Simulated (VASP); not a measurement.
# Be in VASP: single point with PBE

Aim: the single point of Be with PBE.

Program: VASP 6.6.1. These are calculated values, not measurements. Logs are shortened: lines on timing, memory, paths and dates and some standing lists are left out, and cuts for length are marked.

## Step 1: The cell of the first run

The cell holds a sheet with vacuum, 1 atom: a = 2.131 Å, b = 2.131 Å, c = 23.800 Å, α = 90.00°, β = 90.00°, γ = 120.00°.

## Step 2: Single point, PBE

INCAR

```
PREC     = Accurate       # precision mode
ENCUT    = 520            # plane-wave cutoff, eV
EDIFF    = 1E-6           # SCF threshold, eV
ISMEAR   = 0              # smearing method
SIGMA    = 0.1            # smearing width, eV
LREAL    = False          # projectors in reciprocal space
LASPH    = True           # aspherical terms in the spheres
NELM     = 120            # most SCF steps
ALGO     = Normal         # electronic algorithm
ISIF     = 2              # what is computed and relaxed
LWAVE    = False          # write WAVECAR
LCHARG   = True           # write CHGCAR
LDIPOL   = True         
IDIPOL   = 3            
DIPOL    = 0.5 0.5 0.294
GGA      = PE             # functional
LELF     = True           # ELF
LVHAR    = True         
LVACPOTAV= True         
NBANDS   = 7              # bands
GGA_COMPAT= False        
NELMDL   = -8
```

KPOINTS

```
Automatic mesh
0
Gamma
  30 30 1
```

POSCAR

```
Be
1.0
    2.1313195000      0.0000000000      0.0000000000
   -1.0656597500      1.8457768306      0.0000000000
    0.0000000000      0.0000000000     23.8000000000
Be
1
Direct
    0.0000000000      0.0000000000      0.2941176471
```

Potentials or basis: VASP PAW PBE potentials, release 64 (Be).

On the command line:

```sh
> cat potpaw_PBE.64/Be/POTCAR > POTCAR
> mpirun -np 1 vasp_std > vasp.out
```

OUTCAR:

```text
PREC = Accurate
   ENCUT = 520
   EDIFF = 1E-6
   ISMEAR = 0
   LREAL = False
   LASPH = True
   NELM = 120
   ISIF = 2
   GGA = PE
   NELMDL = -8

 ion  position               nearest neighbor table
   1  0.000  0.000  0.294-

  LATTYP: Found a hexagonal cell.
 ALAT       =     2.1313195000
 C/A-ratio  =    11.1667912765

  Lattice vectors:

 A1 = (   2.1313195000,   0.0000000000,   0.0000000000)
 A2 = (  -1.0656597500,   1.8457768306,   0.0000000000)
 A3 = (   0.0000000000,   0.0000000000,  23.8000000000)

Analysis of symmetry for initial positions (statically):
=====================================================================
 Subroutine PRICEL returns:
 Original cell was already a primitive cell.

 Routine SETGRP: Setting up the symmetry group for a
 hexagonal supercell.

 Subroutine GETGRP returns: Found 24 space group operations
 (whereof 12 operations were pure point group operations)
 out of a pool of 24 trial point group operations.

The static configuration has the point symmetry C_6v.
 The point group associated with its full space group is D_6h.

Analysis of symmetry for dynamics (positions and initial velocities):
=====================================================================
 Subroutine PRICEL returns:
 Original cell was already a primitive cell.

 Routine SETGRP: Setting up the symmetry group for a
 hexagonal supercell.

 Subroutine GETGRP returns: Found 24 space group operations
 (whereof 12 operations were pure point group operations)
 out of a pool of 24 trial point group operations.

The dynamic configuration has the point symmetry C_6v.
 The point group associated with its full space group is D_6h.

 Subroutine INISYM returns: Found 24 space group operations
 (whereof 12 operations are pure point group operations),
 and found     1 'primitive' translations

----------------------------------------------------------------------------------------

                                     Primitive cell

  volume of cell :      93.6278

  direct lattice vectors                    reciprocal lattice vectors
     2.131319500  0.000000000  0.000000000     0.469192911  0.270888653  0.000000000
    -1.065659750  1.845776831  0.000000000     0.000000000  0.541777307  0.000000000
     0.000000000  0.000000000 23.800000000     0.000000000  0.000000000  0.042016807

  length of vectors
     2.131319500  2.131319500 23.800000000     0.541777307  0.541777307  0.042016807

  position of ions in fractional coordinates (direct lattice)
     0.000000000  0.000000000  0.294117647

  ion indices of the primitive-cell ions
   primitive index   ion index
                 1           1

----------------------------------------------------------------------------------------

 KPOINTS: Automatic mesh

Automatic generation of k-mesh.
 Grid dimensions read from file:
 generate k-points for:   30   30    1

 Generating k-lattice:

  Cartesian coordinates                     Fractional coordinates (reciprocal lattice)
     0.015639764  0.009029622  0.000000000     0.033333333  0.000000000  0.000000000
     0.000000000  0.018059244  0.000000000     0.000000000  0.033333333  0.000000000
     0.000000000  0.000000000  0.042016807     0.000000000  0.000000000  1.000000000

  Length of vectors
     0.018059244  0.018059244  0.042016807

  Shift w.r.t. Gamma in fractional coordinates (k-lattice)
     0.000000000  0.000000000  0.000000000

 Subroutine IBZKPT returns following result:
 ===========================================

 Found     91 irreducible k-points:

 Following reciprocal coordinates:
            Coordinates               Weight
  0.000000  0.000000  0.000000      1.000000
  0.033333  0.000000  0.000000      6.000000
  0.066667  0.000000  0.000000      6.000000
  0.100000  0.000000  0.000000      6.000000
  0.133333  0.000000  0.000000      6.000000
  0.166667  0.000000  0.000000      6.000000
[... 16 lines left out ...]
  0.233333  0.033333  0.000000     12.000000
  0.266667  0.033333  0.000000     12.000000
 [... further k-points ...]
   k-points           NKPTS =     91   k-points in BZ     NKDIM =     91   number of bands    NBANDS=      7
   number of dos      NEDOS =    301   number of ions     NIONS =      1
   total plane-waves  NPLWV =  46080
   dimension x,y,z NGX =    16 NGY =   16 NGZ =  180
   dimension x,y,z NGXF=    32 NGYF=   32 NGZF=  360
   ions per type =               1
   NGX,Y,Z   is equivalent  to a cutoff of  12.48, 12.48, 12.57 a.u.
   NGXF,Y,Z  is equivalent  to a cutoff of  24.96, 24.96, 25.15 a.u.
 SYSTEM =  unknown system
   PREC   = accura    normal or accurate (medium, high low for compatibility)
   ISTART =      0    job   : 0-new  1-cont  2-samecut
   ICHARG =      2    charge: 1-file 2-atom 10-const
   ISPIN  =      1    spin polarized calculation?
   LNONCOLLINEAR =      F non collinear calculations
   LSORBIT =      F    spin-orbit coupling
   LASPH  =      T    aspherical Exc in radial PAW
   ENCUT  =  520.0 eV  38.22 Ry    6.18 a.u.   3.96  3.96 44.25*2*pi/ulx,y,z
   NELM   =    120;   NELMIN=  2; NELMDL= -8     # of ELM steps
   EDIFF  = 0.1E-05   stopping-criterion for ELM
   LREAL  =      F    real-space projection
   EDIFFG = 0.1E-04   stopping-criterion for IOM
   NSW    =      0    number of steps for IOM
   IBRION =     -1    ionic relax: 0-MD 1-quasi-New 2-CG
   NFREE  =      0    steps in history (QN), initial steepest desc. (CG)
   ISIF   =      2    stress and relaxation
   ISYM   =      2    0-nonsym 1-usesym 2-fastsym
   POTIM  = 0.5000    time-step for ionic-motion
   TEBEG  =    0.0;   TEEND  =   0.0 temperature during run
   PSTRESS=    0.0 pullay stress
   NELECT =       2.0000    total number of electrons
   NUPDOWN=      -1.0000    fix difference up-down
   EMIN   =  10.00;   EMAX   =-10.00  energy-range for DOS
   EFERMI =   0.00;   METHOD = LEGACY
   ISMEAR =     0;   SIGMA  =   0.10  broadening in eV -4-tet -1-fermi 0-gaus
   EFERMI_NEDOS =   21; number of points for ismear=-14 and -15
   IALGO  =     38    algorithm
   IMIX   =      4    mixing-type and parameters
     AMIX     =   0.40;   BMIX     =  1.00
     AMIX_MAG =   1.60;   BMIX_MAG =  1.00
  volume/ion in A,a.u.               =      93.63       631.83
  Fermi-wavevector in a.u.,A,eV,Ry     =   0.454238  0.858385  2.807317  0.206332
  Thomas-Fermi vector in A             =   1.437128
   LORBIT       =      0    0 simple, 1 ext, 2 COOP (PROOUT), +10 PAW based schemes
   GGA     = PE    functional components
   LHFCALC =     F    Hartree Fock is set to
   AEXX    =    0.0000 exact exchange contribution
   IVDW    =     0    specifies the selected vdW correction
   LEPSILON=     F    determine dielectric tensor
   LRPA    =     F    only Hartree local field effects (RPA)
 non-spin polarized calculation
 Gauss-broadening in eV      SIGMA  =   0.10
  energy-cutoff  :      520.00
  volume of cell :       93.63
 maximum number of plane-waves:      2558
 NGX is ok and might be reduce to    16

 dipolmoment           0.000000      0.000000     -0.000000 electrons x Angstroem

 number of electron       2.0000000 magnetization

 dipolmoment           0.000000      0.000000      0.000002 electrons x Angstroem

 Free energy of the ion-electron system (eV)
  ---------------------------------------------------
  ext. energy  EPLUGINS =         0.00000000
  ---------------------------------------------------
  free energy    TOTEN  =        -2.97598304 eV

  energy without entropy =       -2.97404054  energy(sigma->0) =       -2.97501179

 E-fermi :  -3.8371     XC(G=0):  -1.7033

 val. band max:       -3.8396503608   @ k =   0.4000   0.1667   0.0000
 cond. band min:      -3.8019630967   @ k =   0.1333   0.0667   0.0000
 fundamental gap:      0.0376872640
 Fermi energy:        -3.8371437806

 k-point     1 :       0.0000    0.0000    0.0000
  band No.  band energies     occupation
      1     -10.2456      2.00000
      2      -5.1438      2.00000
      3       0.1636      0.00000
      4       0.7970      0.00000
      5       1.0662      0.00000
      6       1.7612      0.00000
      7       2.0502      0.00000

 k-point     2 :       0.0333    0.0000    0.0000
  band No.  band energies     occupation
      1     -10.2117      2.00000
      2      -5.0958      2.00000
      3       0.2104      0.00000
      4       0.8459      0.00000
      5       1.1150      0.00000
      6       1.8101      0.00000
      7       2.0981      0.00000

 k-point     3 :       0.0667    0.0000    0.0000
  band No.  band energies     occupation
      1     -10.1101      2.00000
      2      -4.9518      2.00000
      3       0.3509      0.00000
      4       0.9927      0.00000
      5       1.2614      0.00000
      6       1.9570      0.00000
      7       2.2417      0.00000

 k-point     4 :       0.1000    0.0000    0.0000
  band No.  band energies     occupation
      1      -9.9413      2.00000
      2      -4.7119      2.00000
      3       0.5846      0.00000
      4       1.2373      0.00000
      5       1.5054      0.00000
      6       2.2017      0.00000
      7       2.4810      0.00000

 k-point     5 :       0.1333    0.0000    0.0000
  band No.  band energies     occupation
      1      -9.7056      2.00000
      2      -4.3764      2.00000
      3       0.9112      0.00000
      4       1.5797      0.00000
      5       1.8469      0.00000
      6       2.5443      0.00000
      7       2.8156      0.00000
[... 161 lines left out ...]
 k-point    22 :       0.2000    0.0333    0.0000
  band No.  band energies     occupation
      1      -8.8062      2.00000
      2      -3.0858      0.00000
      3       2.1591      0.00000
      4       2.8996      0.00000
      5       3.1632      0.00000
      6       3.8651      0.00000
      7       4.0990      0.00000

 k-point    23 :       0.2333    0.0333    0.0000
  band No.  band energies     occupation
      1      -8.3480      2.00000
      2      -2.4195      0.00000
      3       2.7918      0.00000
      4       3.5833      0.00000
      5       3.8442      0.00000
      6       4.5495      0.00000
      7       4.7537      0.00000

 k-point    24 :       0.2667    0.0333    0.0000
  band No.  band energies     occupation
      1      -7.8337      2.00000
      2      -1.6612      0.00000
      3       3.4847      0.00000
      4       4.3641      0.00000
      5       4.6188      0.00000
      6       5.3309      0.00000
      7       5.4722      0.00000

 [... further k-points ...]

------------------------ aborting loop because EDIFF is reached ----------------------------------------

  FORCE on cell =-STRESS in cart. coord.  units (eV):
  Direction    XX          YY          ZZ          XY          YZ          ZX
  --------------------------------------------------------------------------------------
  -------------------------------------------------------------------------------------
  Total        0.0111973      0.0111973     -0.0003714      0.0000000     -0.0000000     -0.0000000
  in kB        0.1916105      0.1916105     -0.0063559      0.0000000     -0.0000000     -0.0000000
  external PRESSURE =       0.1256217 kB  Pullay stress =       0.0000000 kB

 VOLUME and BASIS-vectors are now :
 -----------------------------------------------------------------------------
  energy-cutoff  :      520.00
  volume of cell :       93.63
      direct lattice vectors                 reciprocal lattice vectors
     2.131319500  0.000000000  0.000000000     0.469192911  0.270888653  0.000000000
    -1.065659750  1.845776831  0.000000000     0.000000000  0.541777307  0.000000000
     0.000000000  0.000000000 23.800000000     0.000000000  0.000000000  0.042016807

 POSITION                                       TOTAL-FORCE (eV/Angst)
 -----------------------------------------------------------------------------------
      0.00000      0.00000      7.00000         0.000000     -0.000000      0.000000
 -----------------------------------------------------------------------------------
    total drift:                               -0.000000     -0.000000      0.000007

  FREE ENERGIE OF THE ION-ELECTRON SYSTEM (eV)
  ---------------------------------------------------
  free  energy   TOTEN  =        -2.9759830401 eV

  energy  without entropy=       -2.9740405404  energy(sigma->0) =       -2.97501179

 vacuum level on the upper side and lower side of the slab         0.963         0.963
```

Wall time 47 s (1 thread of Intel Xeon 8481C, shared host); peak memory 0.22 GiB.

What came out:

```
Free energy            : -2.9760 eV
Band gap on the k mesh : zero (bands 1 and 2 overlap by 4.02 eV)
```

The gap in the log of VASP goes by the Fermi energy; the results here count the filled bands.